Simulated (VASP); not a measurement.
As, 4 atoms in the cell. It takes space group Cmce (No. 64, orthorhombic). Conventional cell: a = 3.674 Å, b = 11.073 Å, c = 4.500 Å, α = 90.00°, β = 90.00°, γ = 90.00°. Within 3.4 Å of As (site symmetry m) lie 5 As at 2.50 to 3.34 Å. 

- Program: VASP 6.6.1
- Task: single point
- Functional: PBE
- Potentials or basis: VASP PAW PBE potentials, release 64 (As_d)
- Cutoff: 510 eV
- k mesh: 8 × 8 × 6
- Occupations: fermi-dirac, width 0.05 eV
- Spin: no spin polarisation
- Dipole correction: no
- Further INCAR settings: ALGO = Normal; EDIFF = 1e-06; NBANDS = 38

Potentials or basis: VASP PAW PBE potentials, release 64 (As_d).

Run with:

```sh
$ cat potpaw_PBE.64/As_d/POTCAR > POTCAR
$ mpirun -np 1 vasp_std > vasp.out
```

Hardware: 1 thread of AMD EPYC 7571, on a shared host.

Question: How long does it take, and how much memory?

Answer: It took 9.9 min on 1 thread of AMD EPYC 7571, with other jobs on the host, peak memory 0.35 GiB. Counts: scf iterations 12, k points 84.
